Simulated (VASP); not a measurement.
# MgO (Fm-3m) in VASP: settings compared, part 2 of 2

VASP 6.6.1. Earlier steps stand in the parts before.

## 4. Single point, PBE-based global hybrid with 35 % exact exchange

The input, POSCAR:

```
MgO
1.0
    0.0000000000      2.1085000000      2.1085000000
    2.1085000000      0.0000000000      2.1085000000
    2.1085000000      2.1085000000      0.0000000000
Mg O
1 1
Direct
    0.0000000000      0.0000000000      0.0000000000
    0.5000000000      0.5000000000      0.5000000000
```

The input, INCAR.step1:

```
ALGO = Normal
EDIFF = 1E-5
ENCUT = 520
GGA = PE
GGA_COMPAT = F
ISIF = 2
ISMEAR = 0
LASPH = T
LCHARG = F
LREAL = F
LWAVE = T
NBANDS = 11
NELM = 120
PREC = Accurate
SIGMA = 0.01
```

The input, INCAR.step2:

```
AEXX = 0.35
ALGO = Normal
EDIFF = 1E-6
ENCUT = 520
GGA = PE
GGA_COMPAT = F
ISIF = 2
ISMEAR = 0
ISTART = 1
LASPH = T
LCHARG = F
LHFCALC = T
LREAL = F
LWAVE = F
NBANDS = 11
NELM = 120
PREC = Accurate
PRECFOCK = Normal
SIGMA = 0.01
```

The input, KPOINTS:

```
k-points
0
Gamma
  4 4 4
```

Potentials or basis: VASP PAW PBE potentials, release 64 (Mg, O).

Started as:

```
$ cat potpaw_PBE.64/Mg/POTCAR potpaw_PBE.64/O/POTCAR > POTCAR
$ cp INCAR.step1 INCAR
$ mpirun -np 1 vasp_std > vasp.out
$ cp INCAR.step2 INCAR
$ mpirun -np 1 vasp_std > vasp.out
```

OUTCAR:

```text
AEXX = 0.35
   EDIFF = 1E-6
   ENCUT = 520
   GGA = PE
   ISIF = 2
   ISMEAR = 0
   ISTART = 1
   LASPH = T
   LHFCALC = T
   LREAL = F
   NELM = 120
   PREC = Accurate
   PRECFOCK = Normal

 ion  position               nearest neighbor table
   1  0.000  0.000  0.000-   2 2.11   2 2.11   2 2.11   2 2.11   2 2.11   2 2.11
   2  0.500  0.500  0.500-   1 2.11   1 2.11   1 2.11   1 2.11   1 2.11   1 2.11

  LATTYP: Found a face centered cubic cell.
 ALAT       =     4.2170000000

  Lattice vectors:

 A1 = (   0.0000000000,   2.1085000000,   2.1085000000)
 A2 = (   2.1085000000,   0.0000000000,   2.1085000000)
 A3 = (   2.1085000000,   2.1085000000,   0.0000000000)

Analysis of symmetry for initial positions (statically):
=====================================================================
 Subroutine PRICEL returns:
 Original cell was already a primitive cell.

 Routine SETGRP: Setting up the symmetry group for a
 face centered cubic supercell.

 Subroutine GETGRP returns: Found 48 space group operations
 (whereof 48 operations were pure point group operations)
 out of a pool of 48 trial point group operations.

The static configuration has the point symmetry O_h .

Analysis of symmetry for dynamics (positions and initial velocities):
=====================================================================
 Subroutine PRICEL returns:
 Original cell was already a primitive cell.

 Routine SETGRP: Setting up the symmetry group for a
 face centered cubic supercell.

 Subroutine GETGRP returns: Found 48 space group operations
 (whereof 48 operations were pure point group operations)
 out of a pool of 48 trial point group operations.

The dynamic configuration has the point symmetry O_h .

 Subroutine INISYM returns: Found 48 space group operations
 (whereof 48 operations are pure point group operations),
 and found     1 'primitive' translations

----------------------------------------------------------------------------------------

                                     Primitive cell

  volume of cell :      18.7478

  direct lattice vectors                    reciprocal lattice vectors
     0.000000000  2.108500000  2.108500000    -0.237135404  0.237135404  0.237135404
     2.108500000  0.000000000  2.108500000     0.237135404 -0.237135404  0.237135404
     2.108500000  2.108500000  0.000000000     0.237135404  0.237135404 -0.237135404

  length of vectors
     2.981869296  2.981869296  2.981869296     0.410730569  0.410730569  0.410730569

  position of ions in fractional coordinates (direct lattice)
     0.000000000  0.000000000  0.000000000
     0.500000000  0.500000000  0.500000000

  ion indices of the primitive-cell ions
   primitive index   ion index
                 1           1
                 2           2

----------------------------------------------------------------------------------------

 KPOINTS: k-points

Automatic generation of k-mesh.
 Grid dimensions read from file:
 generate k-points for:    4    4    4

[... 30 lines left out ...]
   total plane-waves  NPLWV =  13824
   dimension x,y,z NGX =    24 NGY =   24 NGZ =   24
   dimension x,y,z NGXF=    48 NGYF=   48 NGZF=   48
   ions per type =               1   1
   NGX,Y,Z   is equivalent  to a cutoff of  13.38, 13.38, 13.38 a.u.
   NGXF,Y,Z  is equivalent  to a cutoff of  26.76, 26.76, 26.76 a.u.
 SYSTEM =  unknown system
   PREC   = accura    normal or accurate (medium, high low for compatibility)
   ISTART =      1    job   : 0-new  1-cont  2-samecut
   ICHARG =      0    charge: 1-file 2-atom 10-const
   ISPIN  =      1    spin polarized calculation?
   LNONCOLLINEAR =      F non collinear calculations
   LSORBIT =      F    spin-orbit coupling
   LASPH  =      T    aspherical Exc in radial PAW
   ENCUT  =  520.0 eV  38.22 Ry    6.18 a.u.   5.54  5.54  5.54*2*pi/ulx,y,z
   NELM   =    120;   NELMIN=  2; NELMDL=  0     # of ELM steps
   EDIFF  = 0.1E-05   stopping-criterion for ELM
   LREAL  =      F    real-space projection
   EDIFFG = 0.1E-04   stopping-criterion for IOM
   NSW    =      0    number of steps for IOM
   IBRION =     -1    ionic relax: 0-MD 1-quasi-New 2-CG
   NFREE  =      0    steps in history (QN), initial steepest desc. (CG)
   ISIF   =      2    stress and relaxation
   ISYM   =      3    0-nonsym 1-usesym 2-fastsym
   POTIM  = 0.5000    time-step for ionic-motion
   TEBEG  =    0.0;   TEEND  =   0.0 temperature during run
   PSTRESS=    0.0 pullay stress
   NELECT =       8.0000    total number of electrons
   NUPDOWN=      -1.0000    fix difference up-down
   EMIN   =  10.00;   EMAX   =-10.00  energy-range for DOS
   EFERMI =   0.00;   METHOD = LEGACY
   ISMEAR =     0;   SIGMA  =   0.01  broadening in eV -4-tet -1-fermi 0-gaus
   EFERMI_NEDOS =   21; number of points for ismear=-14 and -15
   IALGO  =     38    algorithm
   IMIX   =      1    mixing-type and parameters
     AMIX     =   0.40;   BMIX     =  1.00
     AMIX_MAG =   1.60;   BMIX_MAG =  1.00
  volume/ion in A,a.u.               =       9.37        63.26
  Fermi-wavevector in a.u.,A,eV,Ry     =   1.232503  2.329092 20.668107  1.519063
  Thomas-Fermi vector in A             =   2.367270
   LORBIT       =      0    0 simple, 1 ext, 2 COOP (PROOUT), +10 PAW based schemes
   GGA     = PE    functional components
   LHFCALC =     T    Hartree Fock is set to
   PRECFOCK=normal    Normal, Fast or Accurate (Low or Medium for compatibility)
   ENCUT4O =  -1.0   cutoff for four orbital integrals eV
   NKREDX  =     1    reduce k-point grid by
   NKREDY  =     1    reduce k-point grid by
   NKREDZ  =     1    reduce k-point grid by
   AEXX    =    0.3500 exact exchange contribution
   HFSCREEN=    0.0000 screening length (either q_TF or 0.3 A-1)
   HFSCREENC=   0.0000 screening length for correlation (either q_TF or 0.3 A-1)
   ENCUTFOCK=  -1.0 apply spherical cutoff to Coloumb kernel
   IVDW    =     0    specifies the selected vdW correction
   LEPSILON=     F    determine dielectric tensor
   LRPA    =     F    only Hartree local field effects (RPA)
 non-spin polarized calculation
 Gauss-broadening in eV      SIGMA  =   0.01
  energy-cutoff  :      520.00
  volume of cell :       18.75
 maximum number of plane-waves:       531
 NGX is ok and might be reduce to    24

 number of electron       8.0000005 magnetization

 Free energy of the ion-electron system (eV)
  ---------------------------------------------------
  ext. energy  EPLUGINS =         0.00000000
  ---------------------------------------------------
  free energy    TOTEN  =       -15.98030155 eV

  energy without entropy =      -15.98030155  energy(sigma->0) =      -15.98030155

 E-fermi :   0.9514     XC(G=0):  -7.7334

 val. band max:        0.8214365692   @ k =   0.0000   0.0000   0.0000
 cond. band min:       9.0617089929   @ k =   0.0000   0.0000   0.0000
 fundamental gap:      8.2402724236
 Fermi energy:         0.9513693450

 k-point     1 :       0.0000    0.0000    0.0000
  band No.  band energies     occupation
      1     -18.5989      2.00000
      2       0.8214      2.00000
      3       0.8214      2.00000
      4       0.8214      2.00000
      5       9.0617      0.00000
      6      20.4796      0.00000
      7      20.4796      0.00000
      8      20.4796      0.00000
      9      24.3439      0.00000
     10      26.4107      0.00000
     11      26.4107      0.00000
[... 85 lines left out ...]
 k-point     8 :      -0.2500    0.5000    0.2500
  band No.  band energies     occupation
      1     -16.8987      2.00000
      2      -2.4191      2.00000
      3      -2.4191      2.00000
      4      -1.1128      2.00000
      5      16.3803      0.00000
      6      16.3803      0.00000
      7      16.9286      0.00000
      8      20.3717      0.00000
      9      27.0482      0.00000
     10      27.0482      0.00000
     11      31.5527      0.00000

------------------------ aborting loop because EDIFF is reached ----------------------------------------

  FORCE on cell =-STRESS in cart. coord.  units (eV):
  Direction    XX          YY          ZZ          XY          YZ          ZX
  --------------------------------------------------------------------------------------
  -------------------------------------------------------------------------------------
  Total       -0.5048651     -0.5048651     -0.5048651     -0.0000000      0.0000000      0.0000000
  in kB      -43.1454578    -43.1454578    -43.1454578     -0.0000000      0.0000000      0.0000000
  external PRESSURE =     -43.1454578 kB  Pullay stress =       0.0000000 kB

 VOLUME and BASIS-vectors are now :
 -----------------------------------------------------------------------------
  energy-cutoff  :      520.00
  volume of cell :       18.75
      direct lattice vectors                 reciprocal lattice vectors
     0.000000000  2.108500000  2.108500000    -0.237135404  0.237135404  0.237135404
     2.108500000  0.000000000  2.108500000     0.237135404 -0.237135404  0.237135404
     2.108500000  2.108500000  0.000000000     0.237135404  0.237135404 -0.237135404

 POSITION                                       TOTAL-FORCE (eV/Angst)
 -----------------------------------------------------------------------------------
      0.00000      0.00000      0.00000        -0.000000      0.000000      0.000000
      2.10850      2.10850      2.10850         0.000000     -0.000000     -0.000000
 -----------------------------------------------------------------------------------
    total drift:                               -0.000000     -0.000000     -0.000000

  FREE ENERGIE OF THE ION-ELECTRON SYSTEM (eV)
  ---------------------------------------------------
  free  energy   TOTEN  =       -15.9803015505 eV

  energy  without entropy=      -15.9803015505  energy(sigma->0) =      -15.98030155
```

OSZICAR.step1:

```text
N       E                     dE             d eps       ncg     rms          rms(c)
DAV:   1     0.100508468567E+02    0.10051E+02   -0.49786E+03   216   0.660E+02
DAV:   2    -0.131199141156E+02   -0.23171E+02   -0.22887E+02   209   0.133E+02
DAV:   3    -0.134627767298E+02   -0.34286E+00   -0.34261E+00   212   0.134E+01
DAV:   4    -0.134635611222E+02   -0.78439E-03   -0.78438E-03   194   0.736E-01
DAV:   5    -0.134635638071E+02   -0.26849E-05   -0.26850E-05   206   0.410E-02    0.723E+00
DAV:   6    -0.119104959361E+02    0.15531E+01   -0.87709E+00   191   0.163E+01    0.221E+00
DAV:   7    -0.118997525089E+02    0.10743E-01   -0.58593E-02   182   0.210E+00    0.136E+00
DAV:   8    -0.118949767745E+02    0.47757E-02   -0.30121E-02   185   0.193E+00    0.264E-01
DAV:   9    -0.118944063755E+02    0.57040E-03   -0.10549E-03   200   0.216E-01    0.135E-01
DAV:  10    -0.118943869121E+02    0.19463E-04   -0.72993E-04   188   0.190E-01    0.142E-02
DAV:  11    -0.118943895805E+02   -0.26684E-05   -0.47124E-06   112   0.186E-02
   1 F= -.11894390E+02 E0= -.11894390E+02  d E =-.367983E-82
```

It took 2.4 min on 1 thread of Intel Xeon 8259CL, shared host; peak memory 0.15 GiB.

What came out:

- Free energy: -15.9803 eV
- Pressure: -4.3 GPa
- Band gap on the k mesh: 8.24 eV

Levels at points of the mesh, in eV from the valence-band top:
```
           k point  band 2  band 3  band 4  band 5  band 6  band 7
(0.00, 0.00, 0.00)    0.00    0.00    0.00    8.24   19.66   19.66
(0.50, 0.00, 0.00)   -5.04   -0.73   -0.73   11.48   16.86   20.23
(0.50, 0.50, 0.00)   -4.49   -1.51   -1.51   12.66   13.71   17.35
```

Caveat: the k points lie up to 0.65 Å⁻¹ apart; the PAW data sets were made with another functional, which shifts forces and pressure a little.

## 5. Summary

| level | share of exact exchange | gap on the mesh (eV) | pressure (GPa) |
| --- | --- | --- | --- |
| PBE-based global hybrid with 5 % exact exchange | 0.05 | 5.18 | 2.3 |
| PBE-based global hybrid with 20 % exact exchange | 0.2 | 6.70 | -1.1 |
| PBE-based global hybrid with 35 % exact exchange | 0.35 | 8.24 | -4.3 |

Alike in all rows: task single point; potentials or basis VASP PAW PBE potentials, release 64 (Mg, O); no spin polarisation; cell as given; k mesh 4 × 4 × 4; cutoff (eV) 520; smearing gaussian 0.01 eV.

Caveats: all runs use coarse meshes; the PAW data sets were made with another functional, which shifts forces and pressure a little.

Absolute energies hang on the potentials; compare differences alone.
